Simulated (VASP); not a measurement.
# C19O in VASP: single point with PBE+D3(BJ)

Aim: the single point of C19O with PBE+D3(BJ).

Program: VASP 6.6.1. These are calculated values, not measurements. Logs are shortened: lines on timing, memory, paths and dates and some standing lists are left out, and cuts for length are marked.

### 1 The cell of the first run

The cell holds a slab with vacuum, 20 atoms: a = 4.269 Å, b = 4.269 Å, c = 26.894 Å, α = 90.00°, β = 90.00°, γ = 120.00°.

### 2 Single point, PBE+D3(BJ)

File INCAR:

```
PREC = Accurate
ENCUT = 520
EDIFF = 1E-6
ISMEAR = 0
SIGMA = 0.1
LREAL = Auto
LASPH = T
NELM = 80
ALGO = Normal
ISIF = 2
LWAVE = F
LCHARG = F
LDIPOL = T
IDIPOL = 3
DIPOL = 0.5 0.5 0.469
GGA = PE
IVDW = 12
NBANDS = 57
```

File KPOINTS:

```
Automatic mesh
0
Gamma
  9 9 1
```

File POSCAR:

```
C19O
1.0
    4.2694602813      0.0000000000      0.0000000000
   -2.1347301407      3.6974610641      0.0000000000
    0.0000000000      0.0000000000     26.8941729792
C O
19 1
Direct
    0.6666666667      0.3333333333      0.3160535929
    0.0000000000      0.0000000000      0.3160535929
    0.3333333333      0.6666666667      0.3160535929
    0.3333333333      0.3333333333      0.3160535929
    0.6666666667      0.0000000000      0.3160535929
    0.0000000000      0.6666666667      0.3160535929
    0.6666666667      0.3333333333      0.4414034205
    0.0000000000      0.0000000000      0.4414048909
    0.3333333333      0.6666666667      0.4414048909
    0.6666666667      0.6666588627      0.4414061335
   -0.0000078040      0.3333333333      0.4414061335
    0.3333411373      0.0000078040      0.4414061335
    0.6666666667      0.3333333333      0.5666996827
    0.0000000000      0.0000000000      0.5669730547
    0.3333333333      0.6666666667      0.5669730547
    0.3334515248      0.3333333333      0.5669379274
    0.6666666667      0.0001181915      0.5669379274
   -0.0001181915      0.6665484752      0.5669379274
    0.6666666667      0.3333333333      0.6942237775
    0.6666666667      0.3333333333      0.7364590216
```

Potentials or basis: VASP PAW PBE potentials, release 64 (C, O).

Launch:

```
$ cat potpaw_PBE.64/C/POTCAR potpaw_PBE.64/O/POTCAR > POTCAR
$ mpirun -np 1 vasp_std > vasp.out
```

OUTCAR:

```text
PREC = Accurate
   ENCUT = 520
   EDIFF = 1E-6
   ISMEAR = 0
   LREAL = Auto
   LASPH = T
   NELM = 80
   ISIF = 2
   GGA = PE
   IVDW = 12
 IVDW          = 12

 ion  position               nearest neighbor table
   1  0.667  0.333  0.316-   5 1.42   6 1.42   4 1.42
   2  0.000  0.000  0.316-   5 1.42   4 1.42   6 1.42
   3  0.333  0.667  0.316-   6 1.42   5 1.42   4 1.42
   4  0.333  0.333  0.316-   2 1.42   1 1.42   3 1.42
   5  0.667  0.000  0.316-   2 1.42   1 1.42   3 1.42
   6  0.000  0.667  0.316-   3 1.42   2 1.42   1 1.42
[... 10 lines left out ...]
  17  0.667  0.000  0.567-  13 1.42  14 1.42  15 1.42
  18  1.000  0.667  0.567-  13 1.42  15 1.42  14 1.42
  19  0.667  0.333  0.694-  20 1.14
  20  0.667  0.333  0.736-  19 1.14

  LATTYP: Found a hexagonal cell.
 ALAT       =     4.2694602813
 C/A-ratio  =     6.2991973709

  Lattice vectors:

 A1 = (   4.2694602813,   0.0000000000,   0.0000000000)
 A2 = (  -2.1347301407,   3.6974610641,   0.0000000000)
 A3 = (   0.0000000000,   0.0000000000,  26.8941729792)

Analysis of symmetry for initial positions (statically):
=====================================================================
 Subroutine PRICEL returns:
 Original cell was already a primitive cell.

 Routine SETGRP: Setting up the symmetry group for a
 hexagonal supercell.

 Subroutine GETGRP returns: Found  6 space group operations
 (whereof  3 operations were pure point group operations)
 out of a pool of 24 trial point group operations.

The static configuration has the point symmetry C_3 .
 The point group associated with its full space group is C_3v.

Analysis of symmetry for dynamics (positions and initial velocities):
=====================================================================
 Subroutine PRICEL returns:
 Original cell was already a primitive cell.

 Routine SETGRP: Setting up the symmetry group for a
 hexagonal supercell.

 Subroutine GETGRP returns: Found  6 space group operations
 (whereof  3 operations were pure point group operations)
 out of a pool of 24 trial point group operations.

The dynamic configuration has the point symmetry C_3 .
 The point group associated with its full space group is C_3v.

 Subroutine INISYM returns: Found  6 space group operations
 (whereof  3 operations are pure point group operations),
 and found     1 'primitive' translations

----------------------------------------------------------------------------------------

                                     Primitive cell

  volume of cell :     424.5558

  direct lattice vectors                    reciprocal lattice vectors
     4.269460281  0.000000000  0.000000000     0.234221643  0.135227928  0.000000000
    -2.134730141  3.697461064  0.000000000     0.000000000  0.270455857  0.000000000
     0.000000000  0.000000000 26.894172979     0.000000000  0.000000000  0.037182776

  length of vectors
     4.269460281  4.269460281 26.894172979     0.270455857  0.270455857  0.037182776

  position of ions in fractional coordinates (direct lattice)
     0.666666667  0.333333333  0.316053593
     0.000000000  0.000000000  0.316053593
     0.333333333  0.666666667  0.316053593
     0.333333333  0.333333333  0.316053593
     0.666666667  0.000000000  0.316053593
     0.000000000  0.666666667  0.316053593
[... 12 lines left out ...]
     0.666666667  0.333333333  0.694223777
     0.666666667  0.333333333  0.736459022

  ion indices of the primitive-cell ions
   primitive index   ion index
                 1           1
                 2           2
                 3           3
                 4           4
                 5           5
                 6           6
[... 12 lines left out ...]
                19          19
                20          20

----------------------------------------------------------------------------------------

 KPOINTS: Automatic mesh

Automatic generation of k-mesh.
 Grid dimensions read from file:
 generate k-points for:    9    9    1

 Generating k-lattice:

  Cartesian coordinates                     Fractional coordinates (reciprocal lattice)
     0.026024627  0.015025325  0.000000000     0.111111111 -0.000000000  0.000000000
     0.000000000  0.030050651  0.000000000     0.000000000  0.111111111  0.000000000
     0.000000000  0.000000000  0.037182776     0.000000000  0.000000000  1.000000000

  Length of vectors
     0.030050651  0.030050651  0.037182776

  Shift w.r.t. Gamma in fractional coordinates (k-lattice)
     0.000000000  0.000000000  0.000000000

 Subroutine IBZKPT returns following result:
 ===========================================

 Found     12 irreducible k-points:

 Following reciprocal coordinates:
            Coordinates               Weight
  0.000000  0.000000  0.000000      1.000000
  0.111111  0.000000  0.000000      6.000000
  0.222222  0.000000  0.000000      6.000000
  0.333333  0.000000  0.000000      6.000000
  0.444444  0.000000  0.000000      6.000000
  0.111111  0.111111  0.000000      6.000000
  0.222222  0.111111  0.000000     12.000000
  0.333333  0.111111  0.000000     12.000000
  0.444444  0.111111  0.000000      6.000000
  0.222222  0.222222  0.000000      6.000000
  0.333333  0.222222  0.000000     12.000000
  0.333333  0.333333  0.000000      2.000000
   k-points           NKPTS =     12   k-points in BZ     NKDIM =     12   number of bands    NBANDS=     57
   number of dos      NEDOS =    301   number of ions     NIONS =     20
   total plane-waves  NPLWV = 204800
   dimension x,y,z NGX =    32 NGY =   32 NGZ =  200
   dimension x,y,z NGXF=    64 NGYF=   64 NGZF=  400
   ions per type =              19   1
   NGX,Y,Z   is equivalent  to a cutoff of  12.46, 12.46, 12.36 a.u.
   NGXF,Y,Z  is equivalent  to a cutoff of  24.92, 24.92, 24.73 a.u.
 SYSTEM =  unknown system
   PREC   = accura    normal or accurate (medium, high low for compatibility)
   ISTART =      0    job   : 0-new  1-cont  2-samecut
   ICHARG =      2    charge: 1-file 2-atom 10-const
   ISPIN  =      1    spin polarized calculation?
   LNONCOLLINEAR =      F non collinear calculations
   LSORBIT =      F    spin-orbit coupling
   LASPH  =      T    aspherical Exc in radial PAW
   ENCUT  =  520.0 eV  38.22 Ry    6.18 a.u.   7.94  7.94 50.01*2*pi/ulx,y,z
   NELM   =     80;   NELMIN=  2; NELMDL= -5     # of ELM steps
   EDIFF  = 0.1E-05   stopping-criterion for ELM
   LREAL  =      T    real-space projection
   EDIFFG = 0.1E-04   stopping-criterion for IOM
   NSW    =      0    number of steps for IOM
   IBRION =     -1    ionic relax: 0-MD 1-quasi-New 2-CG
   NFREE  =      0    steps in history (QN), initial steepest desc. (CG)
   ISIF   =      2    stress and relaxation
   ISYM   =      2    0-nonsym 1-usesym 2-fastsym
   POTIM  = 0.5000    time-step for ionic-motion
   TEBEG  =    0.0;   TEEND  =   0.0 temperature during run
   PSTRESS=    0.0 pullay stress
   NELECT =      82.0000    total number of electrons
   NUPDOWN=      -1.0000    fix difference up-down
   EMIN   =  10.00;   EMAX   =-10.00  energy-range for DOS
   EFERMI =   0.00;   METHOD = LEGACY
   ISMEAR =     0;   SIGMA  =   0.10  broadening in eV -4-tet -1-fermi 0-gaus
   EFERMI_NEDOS =   21; number of points for ismear=-14 and -15
   IALGO  =     38    algorithm
   IMIX   =      4    mixing-type and parameters
     AMIX     =   0.40;   BMIX     =  1.00
     AMIX_MAG =   1.60;   BMIX_MAG =  1.00
  volume/ion in A,a.u.               =      21.23       143.25
  Fermi-wavevector in a.u.,A,eV,Ry     =   0.946312  1.788271 12.184114  0.895507
  Thomas-Fermi vector in A             =   2.074298
   LORBIT       =      0    0 simple, 1 ext, 2 COOP (PROOUT), +10 PAW based schemes
   GGA     = PE    functional components
   LHFCALC =     F    Hartree Fock is set to
   AEXX    =    0.0000 exact exchange contribution
   IVDW    =    12    specifies the selected vdW correction
   LEPSILON=     F    determine dielectric tensor
   LRPA    =     F    only Hartree local field effects (RPA)
 non-spin polarized calculation
 Gauss-broadening in eV      SIGMA  =   0.10
  energy-cutoff  :      520.00
  volume of cell :      424.56
 maximum number of plane-waves:     11496
 NGX is ok and might be reduce to    32

 dipolmoment           0.000000      0.000000      0.000729 electrons x Angstroem

 number of electron      82.0000002 magnetization

 dipolmoment           0.000000      0.000000     -0.020315 electrons x Angstroem

 Free energy of the ion-electron system (eV)
  ---------------------------------------------------
  ext. energy  EPLUGINS =         0.00000000
  ---------------------------------------------------
  free energy    TOTEN  =      -180.68530605 eV

  energy without entropy =     -180.67976431  energy(sigma->0) =     -180.68253518

 E-fermi :  -0.4368     XC(G=0):  -4.9486

 val. band max:       -0.4373900152   @ k =   0.0000   0.0000   0.0000
 cond. band min:      -0.4300547142   @ k =   0.0000   0.0000   0.0000
 fundamental gap:      0.0073353010
 Fermi energy:        -0.4368033859

 k-point     1 :       0.0000    0.0000    0.0000
  band No.  band energies     occupation
      1     -25.9842      2.00000
      2     -20.0482      2.00000
      3     -19.9492      2.00000
      4     -19.8444      2.00000
      5     -13.0821      2.00000
      6     -13.0817      2.00000
[... 45 lines left out ...]
     52       3.9204      0.00000
     53       4.3732      0.00000

 k-point     2 :       0.1111    0.0000    0.0000
  band No.  band energies     occupation
      1     -25.9832      2.00000
      2     -19.9502      2.00000
      3     -19.8519      2.00000
      4     -19.7477      2.00000
      5     -14.1589      2.00000
      6     -14.1002      2.00000
[... 45 lines left out ...]
     52       4.0691      0.00000
     53       4.5088      0.00000
[... 502 lines left out ...]
     52       5.8003      0.00000
     53       5.9902      0.00000

 k-point    12 :       0.3333    0.3333    0.0000
  band No.  band energies     occupation
      1     -25.9752      2.00000
      2     -17.4449      2.00000
      3     -17.4449      2.00000
      4     -17.4447      2.00000
      5     -17.3622      2.00000
      6     -17.3622      2.00000
[... 45 lines left out ...]
     52       4.8105      0.00000
     53       5.7088      0.00000
 [bands above 53 left out]

------------------------ aborting loop because EDIFF is reached ----------------------------------------

 vacuum level on the upper side and lower side of the slab       (xc-potential included)        -0.245        -0.003

 Edisp (eV)   -2.50137

 E8    (eV) :    -0.7258

  FORCE on cell =-STRESS in cart. coord.  units (eV):
  Direction    XX          YY          ZZ          XY          YZ          ZX
  --------------------------------------------------------------------------------------
  -------------------------------------------------------------------------------------
  Total       0.64730     0.64730     0.93455    -0.00000     0.00000     0.00000
  in kB       2.44275     2.44275     3.52679    -0.00000     0.00000     0.00000
  external pressure =        2.80 kB  Pullay stress =        0.00 kB

 VOLUME and BASIS-vectors are now :
 -----------------------------------------------------------------------------
  energy-cutoff  :      520.00
  volume of cell :      424.56
      direct lattice vectors                 reciprocal lattice vectors
     4.269460281  0.000000000  0.000000000     0.234221643  0.135227928  0.000000000
    -2.134730141  3.697461064  0.000000000     0.000000000  0.270455857  0.000000000
     0.000000000  0.000000000 26.894172979     0.000000000  0.000000000  0.037182776

 POSITION                                       TOTAL-FORCE (eV/Angst)
 -----------------------------------------------------------------------------------
      2.13473      1.23249      8.50000        -0.000000     -0.000000      0.004359
      0.00000      0.00000      8.50000        -0.000000     -0.000000      0.008324
     -0.00000      2.46497      8.50000        -0.000000      0.000000      0.008324
      0.71158      1.23249      8.50000         0.003091      0.000000     -0.010337
      2.84631      0.00000      8.50000        -0.001545      0.002677     -0.010337
     -1.42315      2.46497      8.50000        -0.001545     -0.002677     -0.010337
[... 12 lines left out ...]
      2.13473      1.23249     18.67057        -0.000000      0.000000     -0.903832
      2.13473      1.23249     19.80646        -0.000000      0.000000      0.900640
 -----------------------------------------------------------------------------------
    total drift:                                0.000001     -0.000000      0.020497

  FREE ENERGIE OF THE ION-ELECTRON SYSTEM (eV)
  ---------------------------------------------------
  free  energy   TOTEN  =      -183.1866753469 eV

  energy  without entropy=     -183.1811336066  energy(sigma->0) =     -183.18390448

 vacuum level on the upper side and lower side of the slab         3.514         3.761
```

Wall time 8.6 min (1 thread of Intel Xeon (Emerald Rapids), shared host); peak memory 0.54 GiB.

What came out:

```yaml
Free_energy: -183.1867 eV
Largest_force: 0.904 eV/Å
Band_gap_on_the_k_mesh: 0.01 eV
Dispersion_energy_per_atom: -0.125 eV
```

Forces on the atoms (eV/Å):
```
C    0.000  0.000  0.004
C    0.000  0.000  0.008
C    0.000  0.000  0.008
C    0.003  0.000 -0.010
C   -0.002  0.003 -0.010
C   -0.002 -0.003 -0.010
C    0.000  0.000 -0.006
C    0.000  0.000  0.001
C    0.000  0.000  0.001
C   -0.001  0.001  0.004
C    0.001  0.000  0.004
C   -0.001 -0.001  0.004
C    0.000  0.000  0.021
C    0.000  0.000  0.010
C    0.000  0.000  0.010
C   -0.005  0.000 -0.012
C    0.002 -0.004 -0.012
C    0.002  0.004 -0.012
C    0.000  0.000 -0.904
O    0.000  0.000  0.901
```

Levels at points of the mesh, in eV from the valence-band top:
```
           k point  band 39  band 40  band 41  band 42  band 43  band 44
(0.00, 0.00, 0.00)     0.00     0.00     0.00     0.01     0.01     0.02
```
